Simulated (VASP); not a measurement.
Set up this calculation in VASP 6.6.1, as the native input.

```yaml
Task: single point
Functional: revPBE
Dispersion: D3(BJ)
Potentials_or_basis: VASP PAW PBE potentials, release 64 (In_d, As, Cl)
Cutoff: 400 eV
k_mesh: 6 × 6 × 1
Occupations: gaussian, width 0.05 eV
Spin: no spin polarisation
Dipole_correction: yes
Further_INCAR_settings: ALGO = Normal; EDIFF = 1e-06; NBANDS = 24; NELMDL = -8
```

The structure of InAsCl2 lies in POSCAR:

```
InAsCl2
1.0
    4.3353549857      0.0000000000      0.0000000000
   -2.1676774929      3.7545275520      0.0000000000
    0.0000000000      0.0000000000     18.6695325716
In As Cl
1 1 2
Direct
    0.3333333333      0.6666666667      0.2501151303
    0.6666666667      0.3333333333      0.2142528199
    0.1593433996      0.8406566004      0.3615265966
    0.5073232671      0.4926767329      0.3615265966
```

One way to write it, as run:

INCAR

```
  ALGO = Normal
  DIPOL = 0.5 0.5 0.297
  EDIFF = 1E-6
  ENCUT = 400
  GGA = RE
  GGA_COMPAT = F
  IDIPOL = 3
  ISIF = 2
  ISMEAR = 0
  IVDW = 12
  LASPH = T
  LCHARG = T
  LDIPOL = T
  LELF = T
  LREAL = F
  LVACPOTAV = T
  LVHAR = T
  LWAVE = F
  NBANDS = 24
  NELM = 120
  NELMDL = -8
  PREC = Accurate
  SIGMA = 0.05
```

KPOINTS

```
k-points
0
Gamma
  6 6 1
```

Potentials or basis: VASP PAW PBE potentials, release 64 (In_d, As, Cl).

The run is started by

```bash
$ cat potpaw_PBE.64/In_d/POTCAR potpaw_PBE.64/As/POTCAR potpaw_PBE.64/Cl/POTCAR > POTCAR
$ mpirun -np 1 vasp_std > vasp.out
```

It gave:

```
Largest force              : 1.690 eV/Å
Band gap on the k mesh     : zero (bands 16 and 17 overlap by 0.32 eV)
Dispersion energy per atom : -0.379 eV
```

Caveat: the PAW data sets were made with another functional, which shifts forces and pressure a little; spin-orbit coupling is left out, which moves the levels of the heavy elements.

Wall time 3.3 min on 1 thread of Intel Xeon 8481C, on a shared host, peak memory 0.34 GiB.
